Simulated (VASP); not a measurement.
Rh, 1 atom in the cell. The cell holds a single atom in a box, 1 atom: a = 14.000 Å, b = 14.400 Å, c = 14.800 Å, α = 90.00°, β = 90.00°, γ = 90.00°. 

* Program: VASP 6.6.1
* Task: single point
* Functional: RPBE
* Potentials or basis: VASP PAW PBE potentials, release 64 (Rh_pv)
* Cutoff: 400 eV
* k mesh: 1 × 1 × 1
* Occupations: fermi-dirac, width 0.01 eV
* Spin: collinear spin, ferromagnetic start
* Starting moments: [5.0] μB
* Dipole correction: no
* Further INCAR settings: ALGO = Normal; EDIFF = 1e-06; NBANDS = 18; ISYM = 0

Potentials or basis: VASP PAW PBE potentials, release 64 (Rh_pv).

Run with:

```sh
$ cat potpaw_PBE.64/Rh_pv/POTCAR > POTCAR
$ mpirun -np 1 vasp_gam > vasp.out
```

Hardware: 1 thread of Intel Xeon 8481C, on a shared host.

Estimate the wall time of this run.

Run time: 10 min on 1 thread of Intel Xeon 8481C (shared host), peak memory 2 GiB. Counts: scf iterations 32, k points 1.
